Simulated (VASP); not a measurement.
# BaTiO3: single point with PBE

The system is BaTiO3.

```xyz
5
Lattice="4.1353 0.0000 0.0000 0.0000 4.1353 0.0000 0.0000 0.0000 4.1353" Properties=species:S:1:pos:R:3 pbc="T T T"
Ba    2.0677    2.0677    2.0677
Ti    0.0000    0.0000    0.0000
O     2.0677    0.0000    0.0000
O     0.0000    2.0677    0.0000
O     0.0000    0.0000    2.0677
```

```json
{"Program": "VASP 6.6.1", "Task": "single point", "Functional": "PBE", "Potentials or basis": "VASP PAW PBE potentials, release 64 (Ba_sv, Ti_sv, O_h)", "Cutoff": "1340 eV", "k mesh": "6 × 6 × 6", "Occupations": "gaussian, width 0.01 eV", "Spin": "no spin polarisation", "Dipole correction": "no", "Further INCAR settings": "ALGO = Normal; EDIFF = 1e-06; NBANDS = 28"}
```

| Property | Result |
| --- | --- |
| Pressure | -10.4 GPa |
| Band gap on the k mesh | 1.55 eV (least direct gap 1.77 eV) |

Levels at points of the mesh, in eV from the valence-band top:
| k point | band 16 | band 17 | band 18 | band 19 | band 20 | band 21 | band 22 | band 23 | band 24 | band 25 |
| --- | --- | --- | --- | --- | --- | --- | --- | --- | --- | --- |
| (0.00, 0.00, 0.00) | -0.94 | -0.94 | -0.22 | -0.22 | -0.22 | 1.55 | 1.55 | 1.55 | 3.27 | 3.27 |
| (0.50, 0.00, 0.00) | -1.70 | -1.70 | -1.65 | -0.70 | -0.70 | 1.67 | 3.02 | 3.02 | 3.28 | 5.04 |
| (0.50, 0.50, 0.00) | -2.36 | -1.73 | -0.90 | -0.90 | -0.08 | 3.02 | 3.02 | 3.39 | 4.00 | 6.67 |
| (0.50, 0.50, 0.50) | -2.40 | -2.40 | 0.00 | 0.00 | 0.00 | 3.58 | 3.58 | 3.58 | 6.30 | 6.30 |

Run time: 3 min on 1 thread of Intel(R) Xeon(R) Platinum 8488C (Sapphire Rapids), on a shared host, peak memory 0.46 GiB.

Caveat: the cell stands under tension; spin-orbit coupling is left out, which moves the levels of the heavy elements. A k mesh can miss the band edges.
